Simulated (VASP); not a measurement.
# As2Se (I4_1/amd) in VASP: relaxation of shape and atoms at fixed volume with r2SCAN

Aim: the relaxation of shape and atoms at fixed volume of As2Se with r2SCAN.

All numbers are computed with VASP 6.6.1; they aren't measurements. Logs are shortened: lines on timing, memory, paths and dates and some standing lists are left out, and cuts for length are marked.

## Step 1: The cell of the first run

It takes space group I4_1/amd (No. 141, tetragonal). Conventional cell: a = 6.867 Å, b = 6.867 Å, c = 5.164 Å, α = 90.00°, β = 90.00°, γ = 90.00°. Within 3.5 Å of As (site symmetry 2/m) lie 2 Se at 2.59 Å and 6 As at 2.75 to 3.43 Å. Se (site symmetry -4m2) has 4 As at 2.59 Å within 3.4 Å.

## Step 2: Relaxation of shape and atoms at fixed volume, r2SCAN (20.29 Å³/atom)

The input, POSCAR:

```
As2Se
1.0
   -3.4333461626      3.4333461626      2.5819986698
    3.4333461626     -3.4333461626      2.5819986698
    3.4333461626      3.4333461626     -2.5819986698
As Se
4 2
Direct
    0.8750000000      0.1250000000      0.7500000000
    0.3750000000      0.1250000000      0.2500000000
    0.8750000000      0.6250000000      0.7500000000
    0.8750000000      0.1250000000      0.2500000000
    0.5000000000      0.5000000000      0.0000000000
    0.2500000000      0.7500000000      0.5000000000
```

The input, INCAR.step1:

```
SYSTEM = As2Se
PREC     = Accurate       ! precision mode
ENCUT    = 600            ! plane-wave cutoff, eV
ISMEAR   = 0              ! smearing method
SIGMA    = 0.1            ! smearing width, eV
LREAL    = .FALSE.        ! projectors in reciprocal space
LASPH    = .TRUE.         ! aspherical terms in the spheres
NELM     = 80             ! most SCF steps
GGA      = PE             ! functional
ALGO     = Normal         ! electronic algorithm
EDIFF    = 1E-4           ! SCF threshold, eV
LWAVE    = .TRUE.         ! write WAVECAR
LCHARG   = .FALSE.        ! write CHGCAR
```

The input, INCAR.step2:

```
SYSTEM = As2Se
PREC     = Accurate       ! precision mode
ENCUT    = 600            ! plane-wave cutoff, eV
EDIFF    = 1E-6           ! SCF threshold, eV
ISMEAR   = 0              ! smearing method
SIGMA    = 0.1            ! smearing width, eV
LREAL    = .FALSE.        ! projectors in reciprocal space
LASPH    = .TRUE.         ! aspherical terms in the spheres
NELM     = 80             ! most SCF steps
ALGO     = Normal         ! electronic algorithm
ISIF     = 4              ! what is computed and relaxed
LWAVE    = .FALSE.        ! write WAVECAR
LCHARG   = .FALSE.        ! write CHGCAR
METAGGA  = R2SCAN         ! meta-GGA
LMIXTAU  = .TRUE.       
IBRION   = 2              ! ionic algorithm
NSW      = 50             ! ionic steps
EDIFFG   = -0.01          ! ionic threshold
ISTART   = 1
```

The input, KPOINTS:

```
Automatic mesh
0
G
  8 8 8
  0 0 0
```

Potentials or basis: VASP PAW PBE potentials, release 64 (As, Se).

The run is started by

```sh
> cat potpaw_PBE.64/As/POTCAR potpaw_PBE.64/Se/POTCAR > POTCAR
> cp INCAR.step1 INCAR
> mpirun -np 1 vasp_std > vasp.out
> cp INCAR.step2 INCAR
> mpirun -np 1 vasp_std > vasp.out
```

OUTCAR:

```text
SYSTEM = As2Se
   PREC = Accurate
   ENCUT = 600
   EDIFF = 1E-6
   ISMEAR = 0
   LREAL = .FALSE.
   LASPH = .TRUE.
   NELM = 80
   ISIF = 4
   METAGGA = R2SCAN
   IBRION = 2
   NSW = 50
   EDIFFG = -0.01
   ISTART = 1

 ion  position               nearest neighbor table
   1  0.875  0.125  0.750-   5 2.59   6 2.59   4 2.75   4 2.75   3 2.75   3 2.75
   2  0.375  0.125  0.250-   5 2.59   6 2.59   3 2.75   4 2.75   4 2.75   3 2.75
   3  0.875  0.625  0.750-   5 2.59   6 2.59   1 2.75   2 2.75   1 2.75   2 2.75
   4  0.875  0.125  0.250-   6 2.59   5 2.59   2 2.75   1 2.75   1 2.75   2 2.75
   5  0.500  0.500  0.000-   4 2.59   2 2.59   3 2.59   1 2.59
   6  0.250  0.750  0.500-   1 2.59   2 2.59   3 2.59   4 2.59

  LATTYP: Found a body centered tetragonal cell.
 ALAT       =     6.8666923252
 C/A-ratio  =     0.7520356374

  Lattice vectors:

 A1 = (  -3.4333461626,   3.4333461626,   2.5819986698)
 A2 = (   3.4333461626,  -3.4333461626,   2.5819986698)
 A3 = (   3.4333461626,   3.4333461626,  -2.5819986698)

Analysis of symmetry for initial positions (statically):
=====================================================================
 Subroutine PRICEL returns:
 Original cell was already a primitive cell.

 Routine SETGRP: Setting up the symmetry group for a
 body centered tetragonal supercell.

 Subroutine GETGRP returns: Found 16 space group operations
 (whereof  8 operations were pure point group operations)
 out of a pool of 16 trial point group operations.

The static configuration has the point symmetry D_2d.
 The point group associated with its full space group is D_4h.

Analysis of symmetry for dynamics (positions and initial velocities):
=====================================================================
 Subroutine PRICEL returns:
 Original cell was already a primitive cell.

 Routine SETGRP: Setting up the symmetry group for a
 body centered tetragonal supercell.

 Subroutine GETGRP returns: Found 16 space group operations
 (whereof  8 operations were pure point group operations)
 out of a pool of 16 trial point group operations.

The dynamic configuration has the point symmetry D_2d.
 The point group associated with its full space group is D_4h.

 Subroutine INISYM returns: Found 16 space group operations
 (whereof  8 operations are pure point group operations),
 and found     1 'primitive' translations

----------------------------------------------------------------------------------------

                                     Primitive cell

  volume of cell :     121.7450

  direct lattice vectors                    reciprocal lattice vectors
    -3.433346163  3.433346163  2.581998670     0.000000000  0.145630524  0.193648434
     3.433346163 -3.433346163  2.581998670     0.145630524  0.000000000  0.193648434
     3.433346163  3.433346163 -2.581998670     0.145630524  0.145630524  0.000000000

  length of vectors
     5.499313491  5.499313491  5.499313491     0.242297267  0.242297267  0.205952662

  position of ions in fractional coordinates (direct lattice)
     0.875000000  0.125000000  0.750000000
     0.375000000  0.125000000  0.250000000
     0.875000000  0.625000000  0.750000000
     0.875000000  0.125000000  0.250000000
     0.500000000  0.500000000  0.000000000
     0.250000000  0.750000000  0.500000000

  ion indices of the primitive-cell ions
   primitive index   ion index
                 1           1
                 2           2
                 3           3
                 4           4
                 5           5
                 6           6

----------------------------------------------------------------------------------------

 KPOINTS: Automatic mesh

Automatic generation of k-mesh.
 Grid dimensions read from file:
 generate k-points for:    8    8    8

 Generating k-lattice:

  Cartesian coordinates                     Fractional coordinates (reciprocal lattice)
     0.000000000  0.018203815  0.024206054     0.125000000  0.000000000  0.000000000
     0.018203815  0.000000000  0.024206054     0.000000000  0.125000000  0.000000000
     0.018203815  0.018203815  0.000000000     0.000000000  0.000000000  0.125000000

  Length of vectors
     0.030287158  0.030287158  0.025744083

  Shift w.r.t. Gamma in fractional coordinates (k-lattice)
     0.000000000  0.000000000  0.000000000

 Subroutine IBZKPT returns following result:
 ===========================================

 Found     59 irreducible k-points:

 Following reciprocal coordinates:
            Coordinates               Weight
  0.000000  0.000000  0.000000      1.000000
  0.125000  0.000000  0.000000      8.000000
  0.250000  0.000000  0.000000      8.000000
  0.375000  0.000000 -0.000000      8.000000
  0.500000  0.000000  0.000000      4.000000
  0.125000  0.125000  0.000000      8.000000
[... 16 lines left out ...]
  0.250000  0.125000  0.125000     16.000000
  0.375000  0.125000  0.125000      8.000000
 [... further k-points ...]
   k-points           NKPTS =     59   k-points in BZ     NKDIM =     59   number of bands    NBANDS=     20
   number of dos      NEDOS =    301   number of ions     NIONS =      6
   total plane-waves  NPLWV = 110592
   dimension x,y,z NGX =    48 NGY =   48 NGZ =   48
   dimension x,y,z NGXF=    96 NGYF=   96 NGZF=   96
   ions per type =               4   2
   NGX,Y,Z   is equivalent  to a cutoff of  14.51, 14.51, 14.51 a.u.
   NGXF,Y,Z  is equivalent  to a cutoff of  29.02, 29.02, 29.02 a.u.
 SYSTEM =  As2Se
   PREC   = accura    normal or accurate (medium, high low for compatibility)
   ISTART =      1    job   : 0-new  1-cont  2-samecut
   ICHARG =      0    charge: 1-file 2-atom 10-const
   ISPIN  =      1    spin polarized calculation?
   LNONCOLLINEAR =      F non collinear calculations
   LSORBIT =      F    spin-orbit coupling
   LASPH  =      T    aspherical Exc in radial PAW
   ENCUT  =  600.0 eV  44.10 Ry    6.64 a.u.  10.98 10.98 10.98*2*pi/ulx,y,z
   NELM   =     80;   NELMIN=  2; NELMDL=  0     # of ELM steps
   EDIFF  = 0.1E-05   stopping-criterion for ELM
   LREAL  =      F    real-space projection
   EDIFFG = -.1E-01   stopping-criterion for IOM
   NSW    =     50    number of steps for IOM
   IBRION =      2    ionic relax: 0-MD 1-quasi-New 2-CG
   NFREE  =      1    steps in history (QN), initial steepest desc. (CG)
   ISIF   =      4    stress and relaxation
   ISYM   =      2    0-nonsym 1-usesym 2-fastsym
   POTIM  = 0.5000    time-step for ionic-motion
   TEBEG  =    0.0;   TEEND  =   0.0 temperature during run
   PSTRESS=    0.0 pullay stress
   NELECT =      32.0000    total number of electrons
   NUPDOWN=      -1.0000    fix difference up-down
   EMIN   =  10.00;   EMAX   =-10.00  energy-range for DOS
   EFERMI =   0.00;   METHOD = LEGACY
   ISMEAR =     0;   SIGMA  =   0.10  broadening in eV -4-tet -1-fermi 0-gaus
   EFERMI_NEDOS =   21; number of points for ismear=-14 and -15
   IALGO  =     38    algorithm
   IMIX   =      4    mixing-type and parameters
     AMIX     =   0.40;   BMIX     =  1.00
     AMIX_MAG =   1.60;   BMIX_MAG =  1.00
  volume/ion in A,a.u.               =      20.29       136.93
  Fermi-wavevector in a.u.,A,eV,Ry     =   1.048675  1.981709 14.962601  1.099720
  Thomas-Fermi vector in A             =   2.183607
   LORBIT       =      0    0 simple, 1 ext, 2 COOP (PROOUT), +10 PAW based schemes
   METAGGA = R2SCAN    functional components
   LHFCALC =     F    Hartree Fock is set to
   AEXX    =    0.0000 exact exchange contribution
   IVDW    =     0    specifies the selected vdW correction
   LEPSILON=     F    determine dielectric tensor
   LRPA    =     F    only Hartree local field effects (RPA)
 conjugate gradient relaxation of ions
 non-spin polarized calculation
 Gauss-broadening in eV      SIGMA  =   0.10
  energy-cutoff  :      600.00
  volume of cell :      121.75
 maximum number of plane-waves:      4090
 NGX is ok and might be reduce to    48

--------------------------------------- Ionic step        1  -------------------------------------------

 number of electron      32.0000000 magnetization

 Free energy of the ion-electron system (eV)
  ---------------------------------------------------
  ext. energy  EPLUGINS =         0.00000000
  ---------------------------------------------------
  free energy    TOTEN  =       -86.61006055 eV

  energy without entropy =      -86.60061218  energy(sigma->0) =      -86.60533636

------------------------ aborting loop because EDIFF is reached ----------------------------------------

  FORCE on cell =-STRESS in cart. coord.  units (eV):
  Direction    XX          YY          ZZ          XY          YZ          ZX
  --------------------------------------------------------------------------------------
  -------------------------------------------------------------------------------------
  Total        3.7921975      3.7921975      4.4700503      0.0000000      0.0000000      0.0000000
  in kB       49.9057214     49.9057214     58.8263367      0.0000000      0.0000000      0.0000000
  external PRESSURE =      52.8792598 kB  Pullay stress =       0.0000000 kB
[... 65 lines left out ...]
  energy  without entropy=      -86.6022963098  energy(sigma->0) =      -86.60703114

--------------------------------------- Ionic step        3  -------------------------------------------

 number of electron      31.9999999 magnetization

 Free energy of the ion-electron system (eV)
  ---------------------------------------------------
  ext. energy  EPLUGINS =         0.00000000
  ---------------------------------------------------
  free energy    TOTEN  =       -86.61207638 eV

  energy without entropy =      -86.60255310  energy(sigma->0) =      -86.60731474

 E-fermi :   5.6103     XC(G=0): -10.7817

 val. band max:        5.5989072747   @ k =   0.5000   0.1250   0.0000
 cond. band min:       5.6259763078   @ k =   0.5000   0.5000   0.1250
 fundamental gap:      0.0270690332
 Fermi energy:         5.6102989795

 k-point     1 :       0.0000    0.0000    0.0000
  band No.  band energies     occupation
      1     -10.9420      2.00000
      2      -8.3019      2.00000
      3      -5.5202      2.00000
      4      -5.5202      2.00000
      5      -5.4218      2.00000
      6      -3.6146      2.00000
[... 12 lines left out ...]
     19       8.9089      0.00000
[... 513 lines left out ...]
      4      -7.1024      2.00000
      5      -4.6895      2.00000
      6      -2.8639      2.00000
[... 12 lines left out ...]
     19       7.7853      0.00000
     20       8.2678      0.00000

 [... further k-points ...]

------------------------ aborting loop because EDIFF is reached ----------------------------------------

  FORCE on cell =-STRESS in cart. coord.  units (eV):
  Direction    XX          YY          ZZ          XY          YZ          ZX
  --------------------------------------------------------------------------------------
  -------------------------------------------------------------------------------------
  Total        3.8847766      3.8847766      3.8629841      0.0000000      0.0000000      0.0000000
  in kB       51.1240724     51.1240724     50.8372801      0.0000000      0.0000000      0.0000000
  external PRESSURE =      51.0284750 kB  Pullay stress =       0.0000000 kB
[... 21 lines left out ...]
  FREE ENERGIE OF THE ION-ELECTRON SYSTEM (eV)
  ---------------------------------------------------
  free  energy   TOTEN  =       -86.6120763763 eV

  energy  without entropy=      -86.6025530956  energy(sigma->0) =      -86.60731474

 reached required accuracy - stopping structural energy minimisation
```

It took 21 min on 1 thread of Intel Xeon Platinum 8488C (Sapphire Rapids), shared host; peak memory 0.46 GiB.

Results:

| Quantity | Value |
| --- | --- |
| Free energy | -86.6121 eV |
| Energy gained by relaxing | 0.3 meV/atom |
| Ionic steps | 3 |
| Pressure after relaxing | 5.1 GPa |
| Band gap on the k mesh | zero (bands 16 and 17 overlap by 0.47 eV) |

Step by step:
```csv
step,energy change (eV),largest force (eV/Å),pressure (GPa),volume (Å³)
1,0.0000,0.0000,5.29,121.75
2,-0.0017,0.0000,5.18,121.75
3,-0.0020,0.0000,5.10,121.75
```

Final structure:
```
As Se
1.0
    -3.42267    3.42267    2.59813
     3.42267   -3.42267    2.59813
     3.42267    3.42267   -2.59813
As Se
4 2
Cartesian
  0.0000 5.1340 0.6495
  0.0000 1.7113 0.6495
  1.7113 3.4227 1.9486
  -1.7113 3.4227 1.9486
  0.0000 0.0000 2.5981
  3.4227 0.0000 1.2991
```

Levels at points of the mesh, in eV from the Fermi level:
| k point | band 14 | band 15 | band 16 | band 17 | band 18 | band 19 |
| --- | --- | --- | --- | --- | --- | --- |
| (0.00, 0.00, 0.00) | -3.21 | -3.21 | -0.93 | 2.79 | 3.30 | 3.30 |
| (0.50, 0.00, 0.00) | -1.79 | -0.73 | -0.12 | 0.19 | 0.57 | 1.78 |
| (0.50, 0.50, 0.00) | -1.72 | -1.35 | -1.35 | -0.06 | -0.06 | 2.08 |
| (0.50, 0.50, 0.50) | -1.00 | -0.52 | -0.52 | 0.42 | 0.42 | 0.64 |

Caveat: the PAW data sets were made with another functional, which shifts forces and pressure a little.

The gap in the log of VASP goes by the Fermi energy; the results here count the filled bands.